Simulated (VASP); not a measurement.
# FH: single point with PBE

The system is FH, in a box.

```
F H
1.0
    15.00000    0.00000    0.00000
     0.00000   15.50000    0.00000
     0.00000    0.00000   16.00000
F H
1 1
Cartesian
  7.1254 7.7341 7.7231
  7.8746 7.7659 8.2769
```

```yaml
Program: VASP 6.6.1
Task: single point
Functional: PBE
Potentials_or_basis: VASP PAW PBE potentials, release 64 (F, H)
Cutoff: 520 eV
k_mesh: 1 × 1 × 1
Occupations: gaussian, width 0.005 eV
Spin: no spin polarisation
```

- Largest force: 0.315 eV/Å
- Gap between the frontier levels: 8.55 eV

Forces in eV/Å, atoms in the order of the input:
```
F   -0.253 -0.010 -0.187
H    0.253  0.010  0.187
```

Levels at points of the mesh, in eV from the valence-band top:
```
           k point  band 1  band 2  band 3  band 4  band 5  band 6  band 7  band 8  band 9
(0.00, 0.00, 0.00)  -20.47   -3.76    0.00    0.00    8.55    9.65   10.09   10.11   10.16
```

It took 7.4 min on 1 thread of Intel(R) Xeon(R) Platinum 8259CL CPU @ 2.50GHz (Skylake/Cascade Lake) (shared host), peak memory 2.1 GiB.
